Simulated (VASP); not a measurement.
Input of a VASP 6.6.1 run:

INCAR

```
SYSTEM = Ga2Sb6N
  PREC = Accurate
  ENCUT = 520
  EDIFF = 1E-6
  ISMEAR = 0
  SIGMA = 0.1
  LREAL = .FALSE.
  LASPH = .TRUE.
  NELM = 120
  ALGO = Normal
  ISIF = 2
  LWAVE = .FALSE.
  LCHARG = .FALSE.
  GGA = CA
  NBANDS = 40
  GGA_COMPAT = .FALSE.
```

The input KPOINTS:

```
Automatic mesh
0
G
  2 2 2
  0 0 0
```

File POSCAR:

```
Ga2Sb6N
1.0
    0.0000000000      7.4612000000      7.4612000000
    3.7306000000      0.0000000000      3.7306000000
    3.7306000000      3.7306000000      0.0000000000
Ga Sb N
2 6 1
Direct
    0.0000000000      0.0000000000      0.0000000000
    0.5000000000      0.0000000000      0.0000000000
    0.1250000000      0.2500000000      0.2500000000
    0.3750000000      0.7500000000      0.7500000000
    0.2500000000      0.5000000000      0.5000000000
    0.6250000000      0.2500000000      0.2500000000
    0.8750000000      0.7500000000      0.7500000000
    0.7500000000      0.5000000000      0.5000000000
    0.0297728247      0.3452602798      0.6542893904
```

Potentials or basis: VASP PAW LDA potentials, release 64 (Ga_d, Sb, N).

The run is started by

```bash
$ cat potpaw_LDA.64/Ga_d/POTCAR potpaw_LDA.64/Sb/POTCAR potpaw_LDA.64/N/POTCAR > POTCAR
$ mpirun -np 1 vasp_std > vasp.out
```

**Question.** Predict the largest force.

**Answer.** 1.794 eV/Å.

**Question.** What does it give for the pressure?

**Answer.** -1.8 GPa.

**Question.** What does it give for the band gap on the k mesh?

**Answer.** Zero (an odd number of electrons rules out a gap without spin polarisation).

Forces on the atoms (eV/Å):
```
Ga  -0.083  1.147 -1.378
Ga   0.124  0.042 -0.052
Sb  -0.803 -0.814  0.049
Sb   0.000  0.145  0.176
Sb   0.105 -0.059  0.024
Sb  -0.024 -0.180 -0.090
Sb   0.653 -0.371  0.481
Sb   0.033 -0.532  0.123
N   -0.003  0.622  0.666
```

Caveat: the k points lie up to 0.70 Å⁻¹ apart, too coarse for converged energies and pressures of a metal; spin-orbit coupling is left out, which moves the levels of the heavy elements; an odd number of electrons without spin polarisation forces a metal; a magnetic or distorted state may lie lower.

The LDA single point behind this (9 atoms in its input) took 1.9 min of wall time on one MPI rank of Intel Xeon (Emerald Rapids). The host was shared, so the time is rough.
